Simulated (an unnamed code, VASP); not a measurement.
# Tl: VASP beside the unnamed code

```
CELL_PARAMETERS angstrom
6.92000 0.00000 0.00000
-5.19000 8.98934 0.00000
0.00000 0.00000 5.53254
ATOMIC_POSITIONS crystal
Tl 0.07909 0.95289 0.80009
Tl 0.24009 0.30182 0.64654
Tl 0.98658 0.34028 0.08802
Tl 0.14794 0.55268 0.51817
Tl 0.92399 0.60786 0.95785
Tl 0.17802 0.85205 0.32704
Tl 0.57321 0.02434 0.01563
Tl 0.63263 0.20359 0.55878
Tl 0.46588 0.31272 0.11824
Tl 0.70329 0.59301 0.48070
Tl 0.49934 0.67873 0.03950
Tl 0.58809 0.85904 0.56475
Tl 0.99460 0.05374 0.27696
```

Alike in both runs: functional PBE; k mesh 2 × 1 × 2; occupations fermi-dirac, width 0.05 eV; no spin polarisation.

The unnamed code relaxed the structure, and its values are those at the end. VASP's run is a single point on that final structure, the one shown.

|  | VASP | unnamed code |
| --- | --- | --- |
| version | VASP 6.6.1 | unnamed code |
| potentials or method | VASP PAW PBE potentials, release 64 (Tl_d), cutoff 520 eV | scalar-relativistic, plane waves, PAW |
| valence electrons in the cell | 169 | 169 |

```tsv
	VASP	unnamed code	unnamed code less VASP
rms of the force components (eV/Å)	0.033	0.033	-0.0002
```

The k mesh is coarse, so the values compare programs but aren't converged. Neither program's run includes spin-orbit coupling.

Cost of the runs:

|  | VASP | unnamed code |
| --- | --- | --- |
| wall time | not given | 77 s |
| run on | 1 core | 1 thread |
| processor | Intel Xeon 8259CL | Arm Neoverse V2 |
| launch command | `mpirun -np 1 vasp_std > vasp.out` | `dft run input.yaml --threads 1 --pin off --max-ram 3072MiB --backend cpu --events-out ev --progress --plain --runs-dir out` |

Each run was timed once on a host shared with other jobs, which can slow it. The unnamed code's time covers its whole relaxation, of 17 steps. The unnamed code was a development build. These times show the scale of the cost.
